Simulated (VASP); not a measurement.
# Te2Pb (P-1) in VASP: further runs

The runs below take Te2Pb through single point, with PBE.

Everything below comes from runs of VASP 6.6.1. Logs are shortened: lines on timing, memory, paths and dates and some standing lists are left out, and cuts for length are marked.

## (1) The cell of the first run

The typed cell holds 3 atoms: a = 6.728 Å, b = 6.720 Å, c = 6.724 Å, α = 37.56°, β = 37.87°, γ = 37.72°.

## (2) Single point, PBE

File INCAR:

```
SYSTEM = Te2Pb
PREC     = Accurate       ! precision mode
ENCUT    = 520            ! plane-wave cutoff, eV
EDIFF    = 1E-6           ! SCF threshold, eV
ISMEAR   = 0              ! smearing method
SIGMA    = 0.05           ! smearing width, eV
LREAL    = .False.        ! projectors in reciprocal space
LASPH    = .True.         ! aspherical terms in the spheres
NELM     = 60             ! most SCF steps
ALGO     = Normal         ! electronic algorithm
ISIF     = 2              ! what is computed and relaxed
LWAVE    = .False.        ! write WAVECAR
LCHARG   = .True.         ! write CHGCAR
GGA      = PE             ! functional
LELF     = .True.         ! ELF
LVHAR    = .True.       
NBANDS   = 20             ! bands
LUSENCCL = .False.
```

File KPOINTS:

```
Automatic mesh
0
Gamma
  10 10 10
  0 0 0
```

File POSCAR:

```
Te2Pb
1.0
    2.1795520320      1.2656092134      6.2378068497
   -2.1670046038      1.2438764302      6.2378068497
   -0.0125474282     -2.5094856437      6.2378068497
Pb Te
1 2
Direct
    0.0000000000      0.0000000000      0.0000000000
    0.2282444548      0.2282444548      0.2282444548
    0.7717555452      0.7717555452      0.7717555452
```

Potentials or basis: VASP PAW PBE potentials, release 64 (Pb_d, Te).

Command:

```console
$ cat potpaw_PBE.64/Pb_d/POTCAR potpaw_PBE.64/Te/POTCAR > POTCAR
$ mpirun -np 1 vasp_std > vasp.out
```

OUTCAR:

```text
SYSTEM = Te2Pb
   PREC = Accurate
   ENCUT = 520
   EDIFF = 1E-6
   ISMEAR = 0
   LREAL = .False.
   LASPH = .True.
   NELM = 60
   ISIF = 2
   GGA = PE

 ion  position               nearest neighbor table
   1  0.000  0.000  0.000-   3 3.18   2 3.18   2 3.19   3 3.19   3 3.20   2 3.20
   2  0.228  0.228  0.228-   1 3.18   1 3.19   1 3.20   3 3.40   3 3.41   3 3.42
   3  0.772  0.772  0.772-   1 3.18   1 3.19   1 3.20   2 3.40   2 3.41   2 3.42

  LATTYP: Found a triclinic cell.
 ALAT       =     4.3466109674
 B/A-ratio  =     1.0043206846
 C/A-ratio  =     1.5459460070
 COS(alpha) =     0.0018592243
 COS(beta)  =     0.3215593032
 COS(gamma) =     0.5064717329

  Lattice vectors:

 A1 = (  -4.3465566358,  -0.0217327832,   0.0000000000)
 A2 = (  -2.1920994602,  -3.7750948571,   0.0000000000)
 A3 = (  -2.1670046038,   1.2438764302,   6.2378068497)

Analysis of symmetry for initial positions (statically):
=====================================================================
 Subroutine PRICEL returns:
 Original cell was already a primitive cell.

 Routine SETGRP: Setting up the symmetry group for a
 triclinic supercell.

 Subroutine GETGRP returns: Found  2 space group operations
 (whereof  2 operations were pure point group operations)
 out of a pool of  2 trial point group operations.

The static configuration has the point symmetry S_2 .

Analysis of symmetry for dynamics (positions and initial velocities):
=====================================================================
 Subroutine PRICEL returns:
 Original cell was already a primitive cell.

 Routine SETGRP: Setting up the symmetry group for a
 triclinic supercell.

 Subroutine GETGRP returns: Found  2 space group operations
 (whereof  2 operations were pure point group operations)
 out of a pool of  2 trial point group operations.

The dynamic configuration has the point symmetry S_2 .

 Subroutine INISYM returns: Found  2 space group operations
 (whereof  2 operations are pure point group operations),
 and found     1 'primitive' translations

----------------------------------------------------------------------------------------

                                     Primitive cell

  volume of cell :     102.0569

  direct lattice vectors                    reciprocal lattice vectors
     2.179552032  1.265609213  6.237806850     0.229408762  0.131682301  0.053437585
    -2.167004604  1.243876430  6.237806850    -0.230737089  0.133983030  0.053437585
    -0.012547428 -2.509485644  6.237806850     0.001328327 -0.265665331  0.053437585
[... 85 lines left out ...]
   NELM   =     60;   NELMIN=  2; NELMDL= -5     # of ELM steps
   EDIFF  = 0.1E-05   stopping-criterion for ELM
   LREAL  =      F    real-space projection
   EDIFFG = 0.1E-04   stopping-criterion for IOM
   NSW    =      0    number of steps for IOM
   IBRION =     -1    ionic relax: 0-MD 1-quasi-New 2-CG
   NFREE  =      0    steps in history (QN), initial steepest desc. (CG)
   ISIF   =      2    stress and relaxation
   ISYM   =      2    0-nonsym 1-usesym 2-fastsym
   POTIM  = 0.5000    time-step for ionic-motion
   TEBEG  =    0.0;   TEEND  =   0.0 temperature during run
   PSTRESS=    0.0 pullay stress
   NELECT =      26.0000    total number of electrons
   NUPDOWN=      -1.0000    fix difference up-down
   EMIN   =  10.00;   EMAX   =-10.00  energy-range for DOS
   EFERMI =   0.00;   METHOD = LEGACY
   ISMEAR =     0;   SIGMA  =   0.05  broadening in eV -4-tet -1-fermi 0-gaus
   EFERMI_NEDOS =   21; number of points for ismear=-14 and -15
   IALGO  =     38    algorithm
   IMIX   =      4    mixing-type and parameters
     AMIX     =   0.40;   BMIX     =  1.00
     AMIX_MAG =   1.60;   BMIX_MAG =  1.00
  volume/ion in A,a.u.               =      34.02       229.57
  Fermi-wavevector in a.u.,A,eV,Ry     =   1.037812  1.961179 14.654192  1.077053
  Thomas-Fermi vector in A             =   2.172267
   LORBIT       =      0    0 simple, 1 ext, 2 COOP (PROOUT), +10 PAW based schemes
   GGA     = PE    functional components
   LHFCALC =     F    Hartree Fock is set to
   AEXX    =    0.0000 exact exchange contribution
   IVDW    =     0    specifies the selected vdW correction
   LEPSILON=     F    determine dielectric tensor
   LRPA    =     F    only Hartree local field effects (RPA)
 non-spin polarized calculation
 Gauss-broadening in eV      SIGMA  =   0.05
  energy-cutoff  :      520.00
  volume of cell :      102.06
 maximum number of plane-waves:      2776
   NGX = 25   NGY = 25   NGZ = 25

 number of electron      26.0000001 magnetization

 Free energy of the ion-electron system (eV)
  ---------------------------------------------------
  ext. energy  EPLUGINS =         0.00000000
  ---------------------------------------------------
  free energy    TOTEN  =        -9.90077984 eV

  energy without entropy =       -9.89728356  energy(sigma->0) =       -9.89903170

 E-fermi :   5.5185     XC(G=0):  -9.2290

 val. band max:        5.5184559059   @ k =   0.3000  -0.4000   0.4000
 cond. band min:       5.5202398376   @ k =  -0.4000   0.4000   0.4000
 fundamental gap:      0.0017839317
 Fermi energy:         5.5185047860

 k-point     1 :       0.0000    0.0000    0.0000
  band No.  band energies     occupation
      1     -11.1757      2.00000
      2     -11.1745      2.00000
      3     -11.1479      2.00000
      4     -11.1375      2.00000
      5     -11.1371      2.00000
      6      -6.8341      2.00000
[... 541 lines left out ...]
     19      12.1037      0.00000
     20      13.6373      0.00000

 [... further k-points ...]

------------------------ aborting loop because EDIFF is reached ----------------------------------------

  FORCE on cell =-STRESS in cart. coord.  units (eV):
  Direction    XX          YY          ZZ          XY          YZ          ZX
  --------------------------------------------------------------------------------------
  -------------------------------------------------------------------------------------
  Total       -0.0179171     -0.0191589     -0.0229578     -0.0644366     -0.0001996     -0.1174940
  in kB       -0.2812781     -0.3007737     -0.3604115     -1.0115813     -0.0031342     -1.8445226
  external PRESSURE =      -0.3141544 kB  Pullay stress =       0.0000000 kB

 VOLUME and BASIS-vectors are now :
 -----------------------------------------------------------------------------
  energy-cutoff  :      520.00
  volume of cell :      102.06
      direct lattice vectors                 reciprocal lattice vectors
     2.179552032  1.265609213  6.237806850     0.229408762  0.131682301  0.053437585
    -2.167004604  1.243876430  6.237806850    -0.230737089  0.133983030  0.053437585
    -0.012547428 -2.509485644  6.237806850     0.001328327 -0.265665331  0.053437585

 POSITION                                       TOTAL-FORCE (eV/Angst)
 -----------------------------------------------------------------------------------
      0.00000      0.00000      0.00000         0.000000      0.000000      0.000000
      0.00000     -0.00000      4.27123         0.011122     -0.000158     -0.006330
     -0.00000     -0.00000     14.44219        -0.011122      0.000158      0.006330
 -----------------------------------------------------------------------------------
    total drift:                                0.000000      0.000000      0.000000

  FREE ENERGIE OF THE ION-ELECTRON SYSTEM (eV)
  ---------------------------------------------------
  free  energy   TOTEN  =        -9.9007798376 eV

  energy  without entropy=       -9.8972835606  energy(sigma->0) =       -9.89903170
```

Run time: 20 min. Hardware: 1 × NVIDIA H100 80GB with 1 thread of Intel Xeon Platinum 8481C at 2.70GHz (Sapphire Rapids), shared host; peak memory 2 GiB.

Results:

| Quantity | Value |
| --- | --- |
| Free energy | -9.9008 eV |
| Pressure | 0.0 GPa |
| Largest force | 0.013 eV/Å |
| Band gap on the k mesh | zero (bands 13 and 14 overlap by 0.89 eV) |

Forces on the atoms (eV/Å):
```
Pb   0.000  0.000  0.000
Te   0.011  0.000 -0.006
Te  -0.011  0.000  0.006
```

Caveat: spin-orbit coupling is left out, which moves the levels of the heavy elements.

## (3) Single point, PBE

File INCAR:

```
SYSTEM = Te2Pb
ALGO = Normal
EDIFF = 1E-7
ENCUT = 520
GGA = PE
ISIF = 2
ISMEAR = 0
LASPH = .TRUE.
LCHARG = .FALSE.
LREAL = .FALSE.
LUSENCCL = .FALSE.
LWAVE = .FALSE.
NBANDS = 20
NELM = 100
PREC = Accurate
SIGMA = 0.05
```

File KPOINTS:

```
k-points
0
G
  10 10 10
  0 0 0
```

File POSCAR:

```
Te2Pb
1.0
    2.2044673521      1.2547428218      6.2486732413
   -2.1420892836      1.2547428218      6.2269404581
    0.0311890342     -2.5094856437      6.2378068497
Pb Te
1 2
Direct
    0.0000000000      0.0000000000      0.0000000000
    0.2282444548      0.2282444548      0.2282444548
    0.7717555452      0.7717555452      0.7717555452
```

Potentials or basis: VASP PAW PBE potentials, release 64 (Pb_d, Te).

Command:

```console
$ cat potpaw_PBE.64/Pb_d/POTCAR potpaw_PBE.64/Te/POTCAR > POTCAR
$ mpirun -np 1 vasp_std > vasp.out
```

Run time: 22 min. Hardware: 1 × NVIDIA H100 80GB with 1 thread of Intel Xeon Platinum 8481C at 2.70GHz (Sapphire Rapids), shared host; peak memory 2 GiB.

Results (log left out):

| Quantity | Value |
| --- | --- |
| Free energy | -9.9007 eV |
| Pressure | 0.0 GPa |
| Largest force | 0.044 eV/Å |
| Band gap on the k mesh | zero (bands 13 and 14 overlap by 0.88 eV) |

Forces in eV/Å, atoms in the order of the input:
```
Pb   0.000  0.000  0.000
Te   0.044  0.001 -0.006
Te  -0.044 -0.001  0.006
```

Stress tensor (GPa, compression positive):
```
-0.03 -0.18 -0.12
-0.18 -0.03  0.00
-0.12  0.00 -0.04
```

Levels at points of the mesh, in eV from the Fermi level:
| k point | band 9 | band 10 | band 11 | band 12 | band 13 | band 14 | band 15 | band 16 | band 17 | band 18 |
| --- | --- | --- | --- | --- | --- | --- | --- | --- | --- | --- |
| (0.00, 0.00, 0.00) | -1.15 | -1.07 | -1.02 | -0.63 | -0.35 | -0.26 | 2.78 | 2.82 | 3.18 | 6.34 |
| (0.50, 0.00, 0.00) | -4.15 | -2.65 | -2.59 | -1.81 | -1.47 | 0.43 | 2.13 | 4.43 | 4.62 | 6.02 |
| (0.00, 0.50, 0.00) | -4.15 | -2.61 | -2.57 | -1.82 | -1.45 | 0.41 | 2.15 | 4.43 | 4.65 | 5.94 |
| (0.50, 0.50, 0.00) | -4.46 | -2.61 | -2.32 | -1.44 | 0.13 | 0.21 | 2.25 | 2.76 | 4.00 | 4.23 |
| (0.00, 0.00, 0.50) | -4.15 | -2.63 | -2.58 | -1.81 | -1.46 | 0.42 | 2.14 | 4.41 | 4.66 | 5.98 |
| (0.50, 0.00, 0.50) | -4.47 | -2.61 | -2.32 | -1.48 | 0.16 | 0.20 | 2.28 | 2.75 | 3.99 | 4.26 |
| (0.00, 0.50, 0.50) | -4.46 | -2.61 | -2.32 | -1.40 | 0.14 | 0.18 | 2.23 | 2.76 | 4.00 | 4.19 |
| (0.50, 0.50, 0.50) | -2.67 | -1.34 | -1.34 | 0.02 | 0.05 | 1.51 | 2.33 | 2.99 | 3.05 | 4.36 |

Caveat: spin-orbit coupling is left out, which moves the levels of the heavy elements.
